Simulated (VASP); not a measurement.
# NbTeS in VASP: further runs, part 2 of 2

VASP 6.6.1. The steps go on from the part before.

## Step 3: Single point, PBE+D3(BJ)

INCAR reads:

```
SYSTEM = NbTeS
PREC     = Accurate       ! precision mode
ENCUT    = 400            ! plane-wave cutoff, eV
EDIFF    = 1E-6           ! SCF threshold, eV
ISMEAR   = 0              ! smearing method
SIGMA    = 0.1            ! smearing width, eV
LREAL    = .False.        ! projectors in reciprocal space
LASPH    = .True.         ! aspherical terms in the spheres
NELM     = 120            ! most SCF steps
ALGO     = Normal         ! electronic algorithm
ISIF     = 2              ! what is computed and relaxed
LWAVE    = .False.        ! write WAVECAR
LCHARG   = .False.        ! write CHGCAR
LDIPOL   = .True.       
IDIPOL   = 3            
DIPOL    = 0.5 0.5 0.500
GGA      = PE             ! functional
IVDW     = 12             ! dispersion correction
NBANDS   = 20             ! bands
GGA_COMPAT= .False.      
NELMDL   = -8
```

KPOINTS reads:

```
Automatic mesh
0
Gamma
  6 6 1
  0 0 0
```

POSCAR reads:

```
NbTeS
1.0
    3.4852640440      0.0000000000      0.0000000000
   -1.7426320220      3.0183272010      0.0000000000
    0.0000000000      0.0000000000     32.0000000000
Nb S Te
1 1 1
Direct
    0.0000000000      0.0000000000      0.5056178683
    0.3333333333      0.6666666667      0.5501764648
    0.6666666667      0.3333333333      0.4442056670
```

Potentials or basis: VASP PAW PBE potentials, release 64 (Nb_sv, S, Te).

Run with:

```
$ cat potpaw_PBE.64/Nb_sv/POTCAR potpaw_PBE.64/S/POTCAR potpaw_PBE.64/Te/POTCAR > POTCAR
$ mpirun -np 1 vasp_std > vasp.out
```

OUTCAR:

```text
SYSTEM = NbTeS
   PREC = Accurate
   ENCUT = 400
   EDIFF = 1E-6
   ISMEAR = 0
   LREAL = .False.
   LASPH = .True.
   NELM = 120
   ISIF = 2
   GGA = PE
   IVDW = 12
   NELMDL = -8
 IVDW          = 12

 ion  position               nearest neighbor table
   1  0.000  0.000  0.506-   2 2.47   2 2.47   2 2.47   3 2.81   3 2.81   3 2.81
   2  0.333  0.667  0.550-   1 2.47   1 2.47   1 2.47
   3  0.667  0.333  0.444-   1 2.81   1 2.81   1 2.81

  LATTYP: Found a hexagonal cell.
 ALAT       =     3.4852640440
 C/A-ratio  =     9.1815138239

[... 343 lines left out ...]
  FORCE on cell =-STRESS in cart. coord.  units (eV):
  Direction    XX          YY          ZZ          XY          YZ          ZX
  --------------------------------------------------------------------------------------
  -------------------------------------------------------------------------------------
  Total      -0.15113    -0.15113    -0.11491    -0.00000     0.00000     0.00000
  in kB      -0.71930    -0.71930    -0.54693    -0.00000     0.00000     0.00000
  external pressure =       -0.66 kB  Pullay stress =        0.00 kB

 VOLUME and BASIS-vectors are now :
 -----------------------------------------------------------------------------
  energy-cutoff  :      400.00
  volume of cell :      336.63
      direct lattice vectors                 reciprocal lattice vectors
     3.485264044  0.000000000  0.000000000     0.286922307  0.165654671  0.000000000
    -1.742632022  3.018327201  0.000000000     0.000000000  0.331309342  0.000000000
     0.000000000  0.000000000 32.000000000     0.000000000  0.000000000  0.031250000

 POSITION                                       TOTAL-FORCE (eV/Angst)
 -----------------------------------------------------------------------------------
      0.00000      0.00000     16.17977        -0.000000      0.000000      0.001070
     -0.00000      2.01222     17.60565         0.000000      0.000000     -0.007319
      1.74263      1.00611     14.21458        -0.000000     -0.000000      0.006250
 -----------------------------------------------------------------------------------
    total drift:                               -0.000000     -0.000000     -0.000310

  FREE ENERGIE OF THE ION-ELECTRON SYSTEM (eV)
  ---------------------------------------------------
  free  energy   TOTEN  =       -20.5889575959 eV

  energy  without entropy=      -20.5554301005  energy(sigma->0) =      -20.57219385

 vacuum level on the upper side and lower side of the slab         2.996         2.058
```

Run time: 56 s. Hardware: 1 thread of Intel Xeon 8481C, shared host; peak memory 0.35 GiB.

What came out:

| Quantity | Value |
| --- | --- |
| Free energy | -20.5890 eV |
| Largest force | 0.007 eV/Å |
| Band gap on the k mesh | zero (an odd number of electrons rules out a gap without spin polarisation) |
| Dispersion energy per atom | -0.348 eV |

Forces in eV/Å, atoms in the order of the input:
```
Nb   0.000  0.000  0.001
S    0.000  0.000 -0.007
Te   0.000  0.000  0.006
```

Levels at points of the mesh, in eV from the Fermi level:
| k point | band 10 | band 11 | band 12 | band 13 | band 14 | band 15 | band 16 | band 17 |
| --- | --- | --- | --- | --- | --- | --- | --- | --- |
| (0.00, 0.00, 0.00) | -2.79 | -0.01 | -0.01 | 0.31 | 0.80 | 0.80 | 3.56 | 3.85 |
| (0.50, 0.00, 0.00) | -3.38 | -2.52 | -0.90 | -0.88 | 1.76 | 2.02 | 3.54 | 3.71 |

Caveat: spin-orbit coupling is left out, which moves the levels of the heavy elements; an odd number of electrons without spin polarisation forces a metal; a magnetic or distorted state may lie lower.

## Step 4: Single point, PBE+D3(BJ)

This run uses another cell than the first one.

INCAR reads:

```
SYSTEM = NbTeS
PREC = Accurate
ENCUT = 400
EDIFF = 1E-6
ISMEAR = 0
SIGMA = 0.1
LREAL = .False.
LASPH = .True.
NELM = 120
ALGO = Normal
ISIF = 2
LWAVE = .False.
LCHARG = .False.
LDIPOL = .True.
IDIPOL = 3
DIPOL = 0.5 0.5 0.259
GGA = PE
IVDW = 12
NBANDS = 20
GGA_COMPAT = .False.
NELMDL = -8
```

KPOINTS reads:

```
Automatic mesh
0
Gamma
  12 12 1
  0 0 0
```

POSCAR reads:

```
NbTeS
1.0
    3.4867845682      0.0000000000      0.0000000000
   -1.7433922841      3.0196440136      0.0000000000
    0.0000000000      0.0000000000     24.2706554334
Nb S Te
1 1 1
Direct
    0.0000000000      0.0000000000      0.2664253251
    0.3333333333      0.6666666667      0.3248914204
    0.6666666667      0.3333333333      0.1854090843
```

Potentials or basis: VASP PAW PBE potentials, release 64 (Nb_sv, S, Te).

Run with:

```
$ cat potpaw_PBE.64/Nb_sv/POTCAR potpaw_PBE.64/S/POTCAR potpaw_PBE.64/Te/POTCAR > POTCAR
$ mpirun -np 1 vasp_std > vasp.out
```

OUTCAR:

```text
SYSTEM = NbTeS
   PREC = Accurate
   ENCUT = 400
   EDIFF = 1E-6
   ISMEAR = 0
   LREAL = .False.
   LASPH = .True.
   NELM = 120
   ISIF = 2
   GGA = PE
   IVDW = 12
   NELMDL = -8
 IVDW          = 12

 ion  position               nearest neighbor table
   1  0.000  0.000  0.266-   2 2.46   2 2.46   2 2.46   3 2.81   3 2.81   3 2.81
   2  0.333  0.667  0.325-   1 2.46   1 2.46   1 2.46
   3  0.667  0.333  0.185-   1 2.81   1 2.81   1 2.81

  LATTYP: Found a hexagonal cell.
 ALAT       =     3.4867845682
 C/A-ratio  =     6.9607556643

[... 633 lines left out ...]
  FORCE on cell =-STRESS in cart. coord.  units (eV):
  Direction    XX          YY          ZZ          XY          YZ          ZX
  --------------------------------------------------------------------------------------
  -------------------------------------------------------------------------------------
  Total      -0.14200    -0.14200    -0.13096     0.00000     0.00000     0.00000
  in kB      -0.89033    -0.89033    -0.82110     0.00000     0.00000     0.00000
  external pressure =       -0.87 kB  Pullay stress =        0.00 kB

 VOLUME and BASIS-vectors are now :
 -----------------------------------------------------------------------------
  energy-cutoff  :      400.00
  volume of cell :      255.54
      direct lattice vectors                 reciprocal lattice vectors
     3.486784568  0.000000000  0.000000000     0.286797185  0.165582432  0.000000000
    -1.743392284  3.019644014  0.000000000     0.000000000  0.331164864  0.000000000
     0.000000000  0.000000000 24.270655433     0.000000000  0.000000000  0.041202019

 POSITION                                       TOTAL-FORCE (eV/Angst)
 -----------------------------------------------------------------------------------
      0.00000      0.00000      6.46632        -0.000000      0.000000      0.020732
     -0.00000      2.01310      7.88533        -0.000000     -0.000000     -0.022795
      1.74339      1.00655      4.50000         0.000000     -0.000000      0.002063
 -----------------------------------------------------------------------------------
    total drift:                                0.000000     -0.000000     -0.000416

  FREE ENERGIE OF THE ION-ELECTRON SYSTEM (eV)
  ---------------------------------------------------
  free  energy   TOTEN  =       -20.6154124130 eV

  energy  without entropy=      -20.5986453576  energy(sigma->0) =      -20.60702889

 vacuum level on the upper side and lower side of the slab         3.655         2.802
```

It took 2.3 min on 1 thread of Intel Xeon 8481C, shared host; peak memory 0.33 GiB.

Results:

```yaml
Free_energy: -20.6154 eV
Largest_force: 0.023 eV/Å
Band_gap_on_the_k_mesh: zero (an odd number of electrons rules out a gap without spin polarisation)
Dispersion_energy_per_atom: -0.348 eV
```

Forces in eV/Å, atoms in the order of the input:
```
Nb   0.000  0.000  0.021
S    0.000  0.000 -0.023
Te   0.000  0.000  0.002
```

Levels at points of the mesh, in eV from the Fermi level:
```tsv
k point	band 9	band 10	band 11	band 12	band 13	band 14	band 15	band 16
(0.00, 0.00, 0.00)	-3.31	-2.75	0.00	0.00	0.34	0.84	0.84	3.61
(0.50, 0.00, 0.00)	-3.76	-3.37	-2.48	-0.86	-0.85	1.77	2.03	3.57
```

Caveat: spin-orbit coupling is left out, which moves the levels of the heavy elements; an odd number of electrons without spin polarisation forces a metal; a magnetic or distorted state may lie lower.

## Step 5: The runs side by side

```tsv
cell	k mesh	gap on the mesh (eV)	largest force (eV/Å)
a = 3.487, b = 3.487, c = 32.000 Å, angles 90.0, 90.0, 120.0°, 3 atoms, atomic positions A	15 × 15 × 1	none	0.01
a = 3.485, b = 3.485, c = 32.000 Å, angles 90.0, 90.0, 120.0°, 3 atoms, atomic positions B	6 × 6 × 1	none	0.01
a = 3.487, b = 3.487, c = 24.271 Å, angles 90.0, 90.0, 120.0°, 3 atoms, atomic positions A	12 × 12 × 1	none	0.02
```

Alike in all rows: task single point; level PBE+D3(BJ); potentials or basis VASP PAW PBE potentials, release 64 (Nb_sv, S, Te); no spin polarisation; cutoff (eV) 400; smearing gaussian 0.1 eV.

Caveats: spin-orbit coupling is left out, which moves the levels of the heavy elements; an odd number of electrons without spin polarisation forces a metal; a magnetic or distorted state may lie lower.

Absolute energies hang on the potentials; compare differences alone.
